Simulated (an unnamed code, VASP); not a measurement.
# One calculation of CoSi, two programs

File INCAR:

```
SYSTEM = CoSi
ALGO = Normal
EDIFF = 1E-7
ENCUT = 520
GGA = PS
ISIF = 2
ISMEAR = 0
LASPH = .True.
LCHARG = .False.
LREAL = .False.
LWAVE = .False.
NBANDS = 36
NELM = 80
PREC = Accurate
SIGMA = 0.15
```

The input KPOINTS:

```
k-points
0
Gamma
  10 10 10
  0 0 0
```

Contents of POSCAR:

```
CoSi
1.0
    4.3858255181      0.0000000000      0.0000000000
    0.0000000000      4.3858255181      0.0000000000
    0.0000000000      0.0000000000      4.3858255181
Co Si
4 4
Direct
    0.1258986696      0.1258986696      0.1258986696
    0.3470638472      0.8606081625      0.6643520457
    0.6643520457      0.3470638472      0.8606081625
    0.8606081625      0.6643520457      0.3470638472
    0.8368002657      0.8368002657      0.8368002657
    0.6528136077      0.1627081555      0.3520368976
    0.3520368976      0.6528136077      0.1627081555
    0.1627081555      0.3520368976      0.6528136077
```

Input for the unnamed code:

```yaml
crystal:
  lattice:
    - [4.3858255181, 0.0, 0.0]
    - [0.0, 4.3858255181, 0.0]
    - [0.0, 0.0, 4.3858255181]
  atoms:
    - { symbol: Co, position: [0.1258986696, 0.1258986696, 0.1258986696] }
    - { symbol: Co, position: [0.3470638472, 0.8606081625, 0.6643520457] }
    - { symbol: Co, position: [0.6643520457, 0.3470638472, 0.8606081625] }
    - { symbol: Co, position: [0.8606081625, 0.6643520457, 0.3470638472] }
    - { symbol: Si, position: [0.8368002657, 0.8368002657, 0.8368002657] }
    - { symbol: Si, position: [0.6528136077, 0.1627081555, 0.3520368976] }
    - { symbol: Si, position: [0.3520368976, 0.6528136077, 0.1627081555] }
    - { symbol: Si, position: [0.1627081555, 0.3520368976, 0.6528136077] }
basis:
  ecutwfc: 420
kpoints:
  mp_grid: { grid: [10, 10, 10] }
hamiltonian:
  xc: pbesol
scf:
  occupations: { method: gaussian, width: 0.15 }
output:
  forces: true
  stress: true
  eigenvalues: true
```

Change from the starting cell: mode 10 (256.4 1/cm) frozen in, largest displacement -0.150 Å.

Alike in both runs: task single point; functional PBEsol; k mesh 10 × 10 × 10; occupations gaussian, width 0.15 eV; no spin polarisation.

|  | VASP | unnamed code |
| --- | --- | --- |
| version | VASP 6.6.1 | unnamed code |
| potentials or method | VASP PAW PBE potentials, release 64 (Co, Si) | scalar-relativistic, plane waves, PAW |
| plane-wave cutoff (eV) | 520 | 420 |
| valence electrons in the cell | 52 | 84 |

The unnamed code gave:

- gap on the k mesh at the Fermi level (eV): none
- pressure (GPa): 1.9
- traceless stress, the component that is largest in VASP (GPa): -0.55
- rms of the force components (eV/Å): 0.702

Problem. Which values does VASP return?

Solution. gap on the k mesh at the Fermi level (eV): none; pressure (GPa): 2.0; traceless stress, the component that is largest in VASP (GPa): -0.53; rms of the force components (eV/Å): 0.701.

VASP's potentials were made for PBE, not for PBEsol. Atom by atom the forces differ by 0.007 eV/Å (rms over components). A gap of «none» marks a metal or a gap that the smearing closes. With one functional, cell and mesh, what is left measures potentials, basis and numerics. VASP's potentials hold 52 valence electrons a cell and the unnamed code's 84, so a difference there can come from the potentials and not from the codes.

Time and hardware:

- unnamed code: 39 s of wall time on 2 threads of an Arm Neoverse V2, started by `dft run input.yaml --threads 2 --pin off --max-ram 5120MiB --backend cpu --events-out ev --progress --plain --runs-dir out`.

Each time is that of a single run on a host shared with other jobs, which can slow it. A run may also have computed things that aren't shown. The unnamed code was a development build. These times show the scale of the cost.
